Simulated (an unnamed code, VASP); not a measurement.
ZnO: VASP beside the unnamed code

```
Zn O
1.0
     3.27910    0.00000    0.00000
     0.00000    5.29399    0.00000
     0.00000    0.00000   19.78640
Zn O
4 4
Direct
  0.00000 0.08610 0.42733
  0.50000 0.55953 0.43794
  0.50000 0.05953 0.56206
  0.00000 0.58610 0.57267
  0.00000 0.42797 0.40334
  0.50000 0.92640 0.45447
  0.50000 0.42640 0.54553
  0.00000 0.92797 0.59666
```

Alike in both runs: task single point; functional PBE; k mesh 9 × 6 × 1; occupations fermi-dirac, width 0.02 eV; no spin polarisation.

|  | VASP | unnamed code |
| --- | --- | --- |
| version | VASP 6.6.1 | unnamed code |
| potentials or method | VASP PAW PBE potentials, release 64 (Zn, O), cutoff 520 eV | all-electron LAPW, scalar-relativistic |

|  | VASP | unnamed code | unnamed code less VASP |
| --- | --- | --- | --- |
| gap on the k mesh at the Fermi level (eV) | 1.31 | 1.34 | +0.026 |
| rms of the force components (eV/Å) | 0.035 | 0.004 | -0.0308 |

The unnamed code ran all-electron here, and VASP with PAW potentials.

How long it took:

- unnamed code: 5.6 min of wall time on 3 threads of an Arm Neoverse V1, started by `dft run input.yaml --threads 3 --pin off --max-ram 8192MiB --backend cpu --events-out ev --progress --plain --runs-dir out`.

Each time is that of a single run on a shared host, so it is rough. A time includes anything else that the run computed. The unnamed code was a development build. These times show the scale of the cost.
